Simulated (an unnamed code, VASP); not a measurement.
# Al: VASP beside the unnamed code

```
CELL_PARAMETERS angstrom
0.00000 5.55538 0.00000
-4.81110 -2.77769 0.00000
0.00000 0.00000 27.35354
ATOMIC_POSITIONS crystal
Al 0.66667 0.00000 0.60843
Al 0.66444 0.49550 0.57718
Al 0.16439 0.00223 0.57718
Al 0.17117 0.50227 0.57718
Al 0.00675 0.16915 0.68442
Al 0.00000 0.66667 0.66504
Al 0.49752 0.17094 0.68442
Al 0.49573 0.65991 0.68442
Al 0.33333 0.33333 0.77401
Al 0.33354 0.83305 0.76888
Al 0.83284 0.33312 0.76888
Al 0.83362 0.83383 0.76888
```

Alike in both runs: task single point; functional PBE; k mesh 9 × 9 × 1; occupations methfessel-paxton of order 1, width 0.1 eV; no spin polarisation.

|  | VASP | unnamed code |
| --- | --- | --- |
| version | VASP 6.6.1 | unnamed code |
| potentials or method | VASP PAW PBE potentials, release 64 (Al) | scalar-relativistic, plane waves, PAW |
| plane-wave cutoff (eV) | 400 | 420 |
| valence electrons in the cell | 36 | 36 |

```csv
,VASP,unnamed code,unnamed code less VASP
gap on the k mesh at the Fermi level (eV),none,none,-
rms of the force components (eV/Å),0.257,0.257,+0.0001
```

Atom by atom the forces differ by 0.001 eV/Å (rms over components). A gap of «none» marks a metal or a gap that the smearing closes. The unnamed code's warnings: xc potential rough in thin density.

How long it took:

|  | VASP | unnamed code |
| --- | --- | --- |
| wall time | not given | 11 s |
| run on | 1 core | 4 threads |
| processor | Intel Xeon 8259CL | Arm Neoverse V2 |
| launch command | `mpirun -np 1 vasp_std > vasp.out` | `dft run input.yaml --threads 4 --pin off --max-ram 12288MiB --backend cpu --events-out ev --progress --plain --runs-dir out` |

Each time is that of a single run on a shared host, so it is rough. A time includes anything else that the run computed. The unnamed code was a development build.
